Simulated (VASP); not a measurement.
A run of VASP 6.6.1 is set up as follows.

The input POSCAR:

```
Te3As4Rh2
1.0
    0.0000001045      3.4169506113      0.0000000447
    8.0469891695     -1.7084755544      0.2011393591
    2.5441538828      0.0000000013     -6.0490223776
Te Rh As
3 2 4
Direct
    0.1636156297      0.3272312594      0.4548709997
    0.8363843703      0.6727687406      0.5451290003
    0.0000000000      0.0000000000      0.0000000000
    0.3243889525      0.6487779050      0.8682139761
    0.6756110475      0.3512220950      0.1317860239
    0.1727982172      0.3455964343      0.8767843637
    0.8272017828      0.6544035657      0.1232156363
    0.4852264023      0.9704528046      0.6990020549
    0.5147735977      0.0295471954      0.3009979451
```

The input INCAR.step1:

```
PREC = Accurate ; ENCUT = 550
ISMEAR = -1 ; SIGMA = 0.1
LREAL = F ; LASPH = T
NELM = 120 ; NBANDS = 44
GGA = PE ; ALGO = Normal
EDIFF = 1E-5 ; LWAVE = T
LCHARG = F ; GGA_COMPAT = F
```

The input INCAR.step2:

```
PREC = Accurate ; ENCUT = 550
EDIFF = 1E-6 ; ISMEAR = -1
SIGMA = 0.1 ; LREAL = F
LASPH = T ; NELM = 120
ALGO = Normal ; ISIF = 2
LWAVE = F ; LCHARG = F
METAGGA = R2SCAN ; LMIXTAU = T
NBANDS = 44 ; ISTART = 1
GGA_COMPAT = F
```

File KPOINTS:

```
Automatic mesh
0
Gamma
  4 4 3
```

Potentials or basis: VASP PAW PBE potentials, release 64 (Te, Rh_pv, As).

Command:

```bash
$ cat potpaw_PBE.64/Te/POTCAR potpaw_PBE.64/Rh_pv/POTCAR potpaw_PBE.64/As/POTCAR > POTCAR
$ cp INCAR.step1 INCAR
$ mpirun -np 1 vasp_std > vasp.out
$ cp INCAR.step2 INCAR
$ mpirun -np 1 vasp_std > vasp.out
```

Problem. Predict the largest force.

Solution. 0.022 eV/Å.

Problem. Predict the pressure.

Solution. 20.2 GPa.

Problem. Predict the band gap on the k mesh.

Solution. Zero (bands 34 and 35 overlap by 1.70 eV).

Forces in eV/Å, atoms in the order of the input:
```
Te   0.003  0.000 -0.009
Te  -0.003  0.000  0.009
Te   0.000  0.000  0.000
Rh   0.017  0.000  0.013
Rh  -0.017  0.000 -0.013
As  -0.006  0.000  0.018
As   0.006  0.000 -0.018
As   0.004  0.000  0.003
As  -0.004  0.000 -0.003
```

Caveat: the k points lie up to 0.47 Å⁻¹ apart, too coarse for converged energies and pressures of a metal; the PAW data sets were made with another functional, which shifts forces and pressure a little; spin-orbit coupling is left out, which moves the levels of the heavy elements.

Timing: the r2SCAN single point behind this (9 atoms in its input) took 9.6 min on one MPI rank of Intel Xeon 8481C. The host was shared with other jobs.
